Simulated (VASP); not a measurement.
**Mg3O2: single point with PBE**

Crystal: Mg3O2.

```xyz
10
Lattice="5.2181 0.0000 0.0000 -2.6090 4.5190 0.0000 0.0000 0.0000 5.4011" Properties=species:S:1:pos:R:3 pbc="T T T"
Mg   -0.9190    1.5917    1.3503
Mg    1.6901    2.9273    1.3503
Mg   -1.6901    2.9273    4.0508
Mg    3.3801    0.0000    4.0508
Mg    0.9190    1.5917    4.0508
Mg    1.8380    0.0000    1.3503
O     2.6090    1.5063    0.0000
O     2.6090    1.5063    2.7005
O     0.0000    3.0127    0.0000
O     0.0000    3.0127    2.7005
```

This cell differs from its parent crystal: atoms taken out.

* Program: VASP 6.6.1
* Task: single point
* Functional: PBE
* Potentials or basis: VASP PAW PBE potentials, release 64 (Mg, O)
* Cutoff: 600 eV
* k mesh: 4 × 4 × 3
* Occupations: gaussian, width 0.2 eV
* Spin: no spin polarisation

The pressure is -0.5 GPa and the largest force is 0.015 eV/Å. The band gap on the k mesh is zero (bands 18 and 19 overlap by 0.66 eV).

Forces on the atoms (eV/Å):
```
Mg  -0.007  0.013  0.000
Mg  -0.007 -0.013  0.000
Mg   0.007 -0.013  0.000
Mg  -0.015  0.000  0.000
Mg   0.007  0.013  0.000
Mg   0.015  0.000  0.000
O    0.000  0.000  0.000
O    0.000  0.000  0.000
O    0.000  0.000  0.000
O    0.000  0.000  0.000
```

Stress tensor (GPa, compression positive):
```
-0.61  0.00  0.00
 0.00 -0.61  0.00
 0.00  0.00 -0.20
```

Levels at points of the mesh, in eV from the Fermi level:
| k point | band 15 | band 16 | band 17 | band 18 | band 19 | band 20 | band 21 | band 22 |
| --- | --- | --- | --- | --- | --- | --- | --- | --- |
| (0.00, 0.00, 0.00) | -4.62 | -3.88 | -3.67 | 0.44 | 0.66 | 1.19 | 1.19 | 3.63 |
| (0.50, 0.00, 0.00) | -3.81 | -3.74 | -2.61 | -0.27 | -0.22 | 1.63 | 1.66 | 1.93 |

Wall time 62 s on 1 thread of Intel Xeon 8481C, with other jobs on the host, peak memory 0.27 GiB.

Caveat: the k points lie up to 0.39 Å⁻¹ apart, too coarse for converged energies and pressures of a metal; the cell differs from its parent crystal (atoms taken out); semilocal functionals underestimate gaps, and a narrow one can read as zero.
